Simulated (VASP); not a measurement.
Crystal: Li2ScS2.

```
Li Sc S
1.0
     2.06262    1.19085    5.96863
    -2.06262    1.19085    5.96863
     0.00000   -2.38171    5.96863
Li Sc S
2 1 2
Direct
  0.32255 0.32255 0.32255
  0.67745 0.67745 0.67745
  0.50000 0.50000 0.50000
  0.20975 0.20975 0.20975
  0.79025 0.79025 0.79025
```

The cell was generated, and may not be a known phase.

```yaml
Program: VASP 6.6.1
Task: relaxation of cell and atoms
Functional: PBE
Potentials_or_basis: VASP PAW PBE potentials, release 64 (Li_sv, Sc_sv, S)
Cutoff: 600 eV
k_mesh: 5 × 5 × 5
Occupations: gaussian, width 0.2 eV
Spin: no spin polarisation
```

At the start: pressure 14.6 GPa; volume 17.59 Å³/atom.

Task: Where does the relaxation end?

Result: Over 24 steps the energy falls by 784.3 meV/atom and the volume is 16.25 Å³/atom (-7.7 %); space group R-3m (No. 166, to 0.1 Å) before and after.

The path:
```tsv
step	energy change (eV)	largest force (eV/Å)	pressure (GPa)	volume (Å³)
1	0.0000	1.3649	14.61	87.96
2	-0.9815	0.8681	-1.15	110.00
3	-0.9816	0.8736	-0.95	109.52
4	-1.0954	0.7575	-1.00	108.78
5	-1.4001	0.6359	-1.39	106.41
6	-1.7810	1.5968	-3.65	101.08
7	-1.8600	1.6372	-3.77	99.64
8	-2.0736	1.7429	-3.95	95.34
9	-2.3102	2.0012	-3.15	86.85
10	-2.5325	2.0627	-2.02	83.86
11	-3.0119	1.8216	3.56	75.31
12	-1.1208	3.0542	35.09	59.96
13	-2.9962	1.7817	5.18	73.78
14	-2.9995	1.5055	8.00	71.39
15	-3.3349	1.0249	7.49	72.08
16	-3.5330	1.2636	7.59	73.98
17	-3.6011	1.1845	7.29	73.40
18	-3.8042	0.8464	2.72	77.53
19	-3.8789	0.5015	-1.69	83.02
20	-3.8796	0.5290	-1.35	82.51
21	-3.9057	0.3405	-0.73	81.90
22	-3.9189	0.0678	0.29	81.02
23	-3.9190	0.0699	0.22	81.07
24	-3.9216	0.0728	0.12	81.23
```

Final structure:
```xyz
5
Lattice="1.8448 1.0651 6.8908 -1.8448 1.0651 6.8908 0.0000 -2.1301 6.8908" Properties=species:S:1:pos:R:3 pbc="T T T"
Li    0.0000    0.0000    7.6032
Li    0.0000    0.0000   13.0693
Sc    0.0000    0.0000   10.3363
S     0.0000    0.0000    5.0829
S     0.0000    0.0000   15.5897
```

Caveat: the cutoff is under 1.25 times the usual one of these potentials, so pressure, stress and relaxed cells hold a basis-set (Pulay) error; the relaxation stopped at a loose force limit of 0.08 eV/Å, so its end isn't a converged minimum.

The PBE cell relaxation behind this (5 atoms in its input) took 33 min on one MPI rank of Intel Xeon Platinum 8488C (Sapphire Rapids). Command: `mpirun -np 1 vasp_std > vasp.out`. The host was shared with other jobs.
